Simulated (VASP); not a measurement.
# Si3Ge (P-4m2) in VASP: further runs

The runs below take Si3Ge through single point, with PBE.

Everything below comes from runs of VASP 6.6.1. Logs are shortened: lines on timing, memory, paths and dates and some standing lists are left out, and cuts for length are marked.

**1. The cell of the first run**

Symmetry: P-4m2, No. 115, tetragonal system. Conventional cell: a = 3.993 Å, b = 3.993 Å, c = 5.630 Å, α = 90.00°, β = 90.00°, γ = 90.00°. Si (site symmetry 2mm) has 2 Si at 2.42 Å and 2 Ge at 2.46 Å within 3.2 Å. Within 3.2 Å of Si (site symmetry -4m2) lie 4 Si at 2.42 Å. Ge (site symmetry -4m2) has 4 Si at 2.46 Å within 3.3 Å.

**2. Single point, PBE (volume changed by +6%)**

Input file INCAR:

```
SYSTEM = Si3Ge
PREC = Accurate
ENCUT = 520
EDIFF = 1E-6
ISMEAR = 0
SIGMA = 0.01
LREAL = .False.
LASPH = .True.
NELM = 80
ALGO = Normal
ISIF = 2
LWAVE = .False.
LCHARG = .False.
GGA = PE
NBANDS = 21
```

Input file KPOINTS:

```
regular mesh
0
Gamma
  6 6 4
  0 0 0
```

Input file POSCAR:

```
Si3Ge
1.0
    3.9930266976      0.0000000000      0.0000000000
    0.0000000000      3.9930266976      0.0000000000
    0.0000000000      0.0000000000      5.6296566513
Si Ge
3 1
Direct
    0.5000000000      0.0000000000      0.7558950875
    0.5000000000      0.5000000000      0.0000000000
    0.0000000000      0.5000000000      0.2441049125
    0.0000000000      0.0000000000      0.5000000000
```

Potentials or basis: VASP PAW PBE potentials, release 64 (Si, Ge_d).

On the command line:

```console
$ cat potpaw_PBE.64/Si/POTCAR potpaw_PBE.64/Ge_d/POTCAR > POTCAR
$ mpirun -np 1 vasp_std > vasp.out
```

OUTCAR:

```text
SYSTEM = Si3Ge
   PREC = Accurate
   ENCUT = 520
   EDIFF = 1E-6
   ISMEAR = 0
   LREAL = .False.
   LASPH = .True.
   NELM = 80
   ISIF = 2
   GGA = PE

 ion  position               nearest neighbor table
   1  0.500  0.000  0.756-   2 2.42   2 2.42   4 2.46   4 2.46
   2  0.500  0.500  0.000-   1 2.42   3 2.42   1 2.42   3 2.42
   3  0.000  0.500  0.244-   2 2.42   2 2.42   4 2.46   4 2.46
   4  0.000  0.000  0.500-   1 2.46   3 2.46   3 2.46   1 2.46

  LATTYP: Found a simple tetragonal cell.
 ALAT       =     3.9930266976
 C/A-ratio  =     1.4098720288

  Lattice vectors:

 A1 = (   3.9930266976,   0.0000000000,   0.0000000000)
 A2 = (   0.0000000000,   3.9930266976,   0.0000000000)
 A3 = (   0.0000000000,   0.0000000000,   5.6296566513)

Analysis of symmetry for initial positions (statically):
=====================================================================
 Subroutine PRICEL returns:
 Original cell was already a primitive cell.

 Routine SETGRP: Setting up the symmetry group for a
 simple tetragonal supercell.

 Subroutine GETGRP returns: Found  8 space group operations
 (whereof  8 operations were pure point group operations)
 out of a pool of 16 trial point group operations.

The static configuration has the point symmetry D_2d.

Analysis of symmetry for dynamics (positions and initial velocities):
=====================================================================
 Subroutine PRICEL returns:
 Original cell was already a primitive cell.

 Routine SETGRP: Setting up the symmetry group for a
 simple tetragonal supercell.

 Subroutine GETGRP returns: Found  8 space group operations
 (whereof  8 operations were pure point group operations)
 out of a pool of 16 trial point group operations.

The dynamic configuration has the point symmetry D_2d.

 Subroutine INISYM returns: Found  8 space group operations
 (whereof  8 operations are pure point group operations),
 and found     1 'primitive' translations

----------------------------------------------------------------------------------------

                                     Primitive cell

  volume of cell :      89.7607

  direct lattice vectors                    reciprocal lattice vectors
     3.993026698  0.000000000  0.000000000     0.250436593  0.000000000  0.000000000
     0.000000000  3.993026698  0.000000000     0.000000000  0.250436593  0.000000000
     0.000000000  0.000000000  5.629656651     0.000000000  0.000000000  0.177630726

  length of vectors
     3.993026698  3.993026698  5.629656651     0.250436593  0.250436593  0.177630726

  position of ions in fractional coordinates (direct lattice)
     0.500000000  0.000000000  0.755895088
     0.500000000  0.500000000  0.000000000
     0.000000000  0.500000000  0.244104912
     0.000000000  0.000000000  0.500000000

  ion indices of the primitive-cell ions
   primitive index   ion index
                 1           1
                 2           2
                 3           3
                 4           4

----------------------------------------------------------------------------------------

 KPOINTS: regular mesh

Automatic generation of k-mesh.
 Grid dimensions read from file:
 generate k-points for:    6    6    4

 Generating k-lattice:

  Cartesian coordinates                     Fractional coordinates (reciprocal lattice)
     0.041739432  0.000000000  0.000000000     0.166666667  0.000000000  0.000000000
     0.000000000  0.041739432  0.000000000     0.000000000  0.166666667  0.000000000
     0.000000000  0.000000000  0.044407682     0.000000000  0.000000000  0.250000000

  Length of vectors
     0.041739432  0.041739432  0.044407682

  Shift w.r.t. Gamma in fractional coordinates (k-lattice)
     0.000000000  0.000000000  0.000000000

 Subroutine IBZKPT returns following result:
 ===========================================

 Found     30 irreducible k-points:

 Following reciprocal coordinates:
            Coordinates               Weight
  0.000000  0.000000  0.000000      1.000000
  0.166667  0.000000  0.000000      4.000000
  0.333333  0.000000  0.000000      4.000000
  0.500000  0.000000  0.000000      2.000000
  0.166667  0.166667  0.000000      4.000000
  0.333333  0.166667  0.000000      8.000000
[... 16 lines left out ...]
  0.333333  0.000000  0.500000      4.000000
  0.500000  0.000000  0.500000      2.000000
 [... further k-points ...]
   k-points           NKPTS =     30   k-points in BZ     NKDIM =     30   number of bands    NBANDS=     21
   number of dos      NEDOS =    301   number of ions     NIONS =      4
   total plane-waves  NPLWV =  37800
   dimension x,y,z NGX =    30 NGY =   30 NGZ =   42
   dimension x,y,z NGXF=    60 NGYF=   60 NGZF=   84
   ions per type =               3   1
   NGX,Y,Z   is equivalent  to a cutoff of  12.49, 12.49, 12.40 a.u.
   NGXF,Y,Z  is equivalent  to a cutoff of  24.98, 24.98, 24.81 a.u.
 SYSTEM =  Si3Ge
   PREC   = accura    normal or accurate (medium, high low for compatibility)
   ISTART =      0    job   : 0-new  1-cont  2-samecut
   ICHARG =      2    charge: 1-file 2-atom 10-const
   ISPIN  =      1    spin polarized calculation?
   LNONCOLLINEAR =      F non collinear calculations
   LSORBIT =      F    spin-orbit coupling
   LASPH  =      T    aspherical Exc in radial PAW
   ENCUT  =  520.0 eV  38.22 Ry    6.18 a.u.   7.42  7.42 10.47*2*pi/ulx,y,z
   NELM   =     80;   NELMIN=  2; NELMDL= -5     # of ELM steps
   EDIFF  = 0.1E-05   stopping-criterion for ELM
   LREAL  =      F    real-space projection
   EDIFFG = 0.1E-04   stopping-criterion for IOM
   NSW    =      0    number of steps for IOM
   IBRION =     -1    ionic relax: 0-MD 1-quasi-New 2-CG
   NFREE  =      0    steps in history (QN), initial steepest desc. (CG)
   ISIF   =      2    stress and relaxation
   ISYM   =      2    0-nonsym 1-usesym 2-fastsym
   POTIM  = 0.5000    time-step for ionic-motion
   TEBEG  =    0.0;   TEEND  =   0.0 temperature during run
   PSTRESS=    0.0 pullay stress
   NELECT =      26.0000    total number of electrons
   NUPDOWN=      -1.0000    fix difference up-down
   EMIN   =  10.00;   EMAX   =-10.00  energy-range for DOS
   EFERMI =   0.00;   METHOD = LEGACY
   ISMEAR =     0;   SIGMA  =   0.01  broadening in eV -4-tet -1-fermi 0-gaus
   EFERMI_NEDOS =   21; number of points for ismear=-14 and -15
   IALGO  =     38    algorithm
   IMIX   =      4    mixing-type and parameters
     AMIX     =   0.40;   BMIX     =  1.00
     AMIX_MAG =   1.60;   BMIX_MAG =  1.00
  volume/ion in A,a.u.               =      22.44       151.43
  Fermi-wavevector in a.u.,A,eV,Ry     =   1.083188  2.046928 15.963664  1.173296
  Thomas-Fermi vector in A             =   2.219248
   LORBIT       =      0    0 simple, 1 ext, 2 COOP (PROOUT), +10 PAW based schemes
   GGA     = PE    functional components
   LHFCALC =     F    Hartree Fock is set to
   AEXX    =    0.0000 exact exchange contribution
   IVDW    =     0    specifies the selected vdW correction
   LEPSILON=     F    determine dielectric tensor
   LRPA    =     F    only Hartree local field effects (RPA)
 non-spin polarized calculation
 Gauss-broadening in eV      SIGMA  =   0.01
  energy-cutoff  :      520.00
  volume of cell :       89.76
 maximum number of plane-waves:      2461
 NGX is ok and might be reduce to    30
   NGX = 15   NGY = 15   NGZ = 21

 number of electron      25.9999980 magnetization

 Free energy of the ion-electron system (eV)
  ---------------------------------------------------
  ext. energy  EPLUGINS =         0.00000000
  ---------------------------------------------------
  free energy    TOTEN  =       -20.64587746 eV

  energy without entropy =      -20.64587746  energy(sigma->0) =      -20.64587746

 E-fermi :   4.9129     XC(G=0):  -9.2172

 val. band max:        4.8111424341   @ k =   0.0000   0.0000   0.0000
 cond. band min:       5.3140732292   @ k =   0.5000   0.5000   0.0000
 fundamental gap:      0.5029307951
 Fermi energy:         4.9128987431

 k-point     1 :       0.0000    0.0000    0.0000
  band No.  band energies     occupation
      1     -19.3721      2.00000
      2     -19.3654      2.00000
      3     -19.3654      2.00000
      4     -19.3492      2.00000
      5     -19.3457      2.00000
      6      -6.8173      2.00000
[... 13 lines left out ...]
     20      12.0742      0.00000
     21      12.6833      0.00000

 k-point     2 :       0.1667    0.0000    0.0000
  band No.  band energies     occupation
      1     -19.3708      2.00000
      2     -19.3660      2.00000
      3     -19.3654      2.00000
      4     -19.3487      2.00000
      5     -19.3461      2.00000
      6      -6.5984      2.00000
[... 13 lines left out ...]
     20      11.7646      0.00000
     21      12.5896      0.00000

 k-point     3 :       0.3333    0.0000    0.0000
  band No.  band energies     occupation
      1     -19.3686      2.00000
      2     -19.3670      2.00000
      3     -19.3653      2.00000
      4     -19.3476      2.00000
      5     -19.3469      2.00000
      6      -5.9639      2.00000
[... 13 lines left out ...]
     20      10.7464      0.00000
     21      11.3046      0.00000
[... 457 lines left out ...]
 k-point    23 :       0.3333    0.0000    0.5000
  band No.  band energies     occupation
      1     -19.3686      2.00000
      2     -19.3670      2.00000
      3     -19.3653      2.00000
      4     -19.3475      2.00000
      5     -19.3469      2.00000
      6      -5.2927      2.00000
[... 13 lines left out ...]
     20      11.2802      0.00000
     21      11.8570      0.00000

 k-point    24 :       0.5000    0.0000    0.5000
  band No.  band energies     occupation
      1     -19.3685      2.00000
      2     -19.3666      2.00000
      3     -19.3653      2.00000
      4     -19.3473      2.00000
      5     -19.3468      2.00000
      6      -4.9435      2.00000
[... 13 lines left out ...]
     20      12.1489      0.00000
     21      12.3952      0.00000

 [... further k-points ...]

------------------------ aborting loop because EDIFF is reached ----------------------------------------

  FORCE on cell =-STRESS in cart. coord.  units (eV):
  Direction    XX          YY          ZZ          XY          YZ          ZX
  --------------------------------------------------------------------------------------
  -------------------------------------------------------------------------------------
  Total       -2.3955934     -2.3955934     -2.3787183      0.0000000      0.0000000      0.0000000
  in kB      -42.7599661    -42.7599661    -42.4587548      0.0000000      0.0000000      0.0000000
  external PRESSURE =     -42.6595623 kB  Pullay stress =       0.0000000 kB

 VOLUME and BASIS-vectors are now :
 -----------------------------------------------------------------------------
  energy-cutoff  :      520.00
  volume of cell :       89.76
      direct lattice vectors                 reciprocal lattice vectors
     3.993026698  0.000000000  0.000000000     0.250436593  0.000000000  0.000000000
     0.000000000  3.993026698  0.000000000     0.000000000  0.250436593  0.000000000
     0.000000000  0.000000000  5.629656651     0.000000000  0.000000000  0.177630726

 POSITION                                       TOTAL-FORCE (eV/Angst)
 -----------------------------------------------------------------------------------
      1.99651      0.00000      4.25543        -0.000000     -0.000000      0.008678
      1.99651      1.99651      0.00000        -0.000000      0.000000      0.000000
      0.00000      1.99651      1.37423        -0.000000      0.000000     -0.008678
      0.00000      0.00000      2.81483         0.000000      0.000000      0.000000
 -----------------------------------------------------------------------------------
    total drift:                                0.000000      0.000000      0.000000

  FREE ENERGIE OF THE ION-ELECTRON SYSTEM (eV)
  ---------------------------------------------------
  free  energy   TOTEN  =       -20.6458774618 eV

  energy  without entropy=      -20.6458774618  energy(sigma->0) =      -20.64587746
```

It took 22 s on 1 thread of Intel Xeon Platinum 8559C (Emerald Rapids), shared host; peak memory 0.2 GiB.

Results:

```yaml
Free_energy: -20.6459 eV
Pressure: -4.3 GPa
Largest_force: 0.009 eV/Å
Band_gap_on_the_k_mesh: 0.50 eV, indirect (least direct gap 0.76 eV)
```

Forces in eV/Å, atoms in the order of the input:
```
Si   0.000  0.000  0.009
Si   0.000  0.000  0.000
Si   0.000  0.000 -0.009
Ge   0.000  0.000  0.000
```

Caveat: the cell differs from its parent crystal (volume changed by +6%). A k mesh can miss the band edges.

**3. Single point, PBE**

This run uses another cell than the first one, of 20.72 Å³/atom, 0.924 times its volume.

Input file INCAR:

```
SYSTEM = Si3Ge
PREC = Accurate
ENCUT = 520
EDIFF = 1E-6
ISMEAR = 0
SIGMA = 0.01
LREAL = .FALSE.
LASPH = .TRUE.
NELM = 100
ALGO = Normal
ISIF = 2
LWAVE = .FALSE.
LCHARG = .FALSE.
GGA = PE
NBANDS = 21
```

Input file KPOINTS:

```
regular mesh
0
G
  6 6 6
  0 0 0
```

Input file POSCAR:

```
Si3Ge
1.0
    3.8880966195      0.0000000000      0.0000000000
    0.0000000000      3.8880966195      0.0000000000
    0.0000000000      0.0000000000      5.4836775937
Si Ge
3 1
Direct
    0.5000000000      0.0000000000      0.7548774919
    0.5000000000      0.5000000000      0.0000000000
    0.0000000000      0.5000000000      0.2451225081
    0.0000000000      0.0000000000      0.5000000000
```

Potentials or basis: VASP PAW PBE potentials, release 64 (Si, Ge_d).

On the command line:

```console
$ cat potpaw_PBE.64/Si/POTCAR potpaw_PBE.64/Ge_d/POTCAR > POTCAR
$ mpirun -np 1 vasp_std > vasp.out
```

Run time: 26 s. Hardware: 1 thread of Intel Xeon Platinum 8559C (Emerald Rapids), shared host; peak memory 0.22 GiB.

Results (log left out):

```
Free energy            : -20.7085 eV
Pressure               : 1.7 GPa
Largest force          : 0.087 eV/Å
Band gap on the k mesh : 0.38 eV, indirect (least direct gap 0.64 eV)
```

Forces in eV/Å, atoms in the order of the input:
```
Si   0.000  0.000  0.087
Si   0.000  0.000  0.000
Si   0.000  0.000 -0.087
Ge   0.000  0.000  0.000
```

Levels at points of the mesh, in eV from the valence-band top:
```csv
k point,band 11,band 12,band 13,band 14,band 15,band 16
"(0.00, 0.00, 0.00)",-0.03,0.00,0.00,0.64,0.81,2.48
"(0.50, 0.00, 0.00)",-3.73,-1.52,-1.26,2.17,2.54,4.63
"(0.50, 0.50, 0.00)",-2.90,-2.90,-2.84,0.38,0.82,0.82
"(0.00, 0.00, 0.50)",-2.06,-1.82,-1.82,0.91,1.23,3.09
"(0.50, 0.00, 0.50)",-1.27,-1.22,-1.11,0.97,1.41,3.23
"(0.50, 0.50, 0.50)",-3.87,-3.87,-3.80,4.22,4.38,4.38
```

A k mesh can miss the band edges.
